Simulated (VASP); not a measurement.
Al: single point with PBEsol

The system is Al.

```
Al
1.0
     0.00000    2.01800    2.01800
     2.01800    0.00000    2.01800
     2.01800    2.01800    0.00000
Al
1
Cartesian
  0.0000 0.0000 0.0000
```

```json
{
  "Program": "VASP 6.6.1",
  "Task": "single point",
  "Functional": "PBEsol",
  "Potentials or basis": "VASP PAW PBE potentials, release 64 (Al)",
  "Cutoff": "500 eV",
  "k mesh": "16 × 16 × 16",
  "Occupations": "fermi-dirac, width 0.08 eV",
  "Spin": "no spin polarisation",
  "Dipole correction": "no",
  "Further INCAR settings": "ALGO = Normal; EDIFF = 1e-06; NBANDS = 8"
}
```

```yaml
Pressure: -1.2 GPa
Band_gap_on_the_k_mesh: zero (an odd number of electrons rules out a gap without spin polarisation)
```

Levels at points of the mesh, in eV from the Fermi level:
```tsv
k point	band 1	band 2	band 3	band 4
(0.00, 0.00, 0.00)	-11.19	12.58	12.58	12.58
(0.50, 0.00, 0.00)	-4.64	-4.41	11.40	11.40
(0.50, 0.50, 0.00)	-2.96	-1.64	5.22	5.57
```

Wall time 8.8 s on 1 thread of Intel Xeon 8481C, on a shared host, peak memory 0.14 GiB.

Caveat: the PAW data sets were made with another functional, which shifts forces and pressure a little.
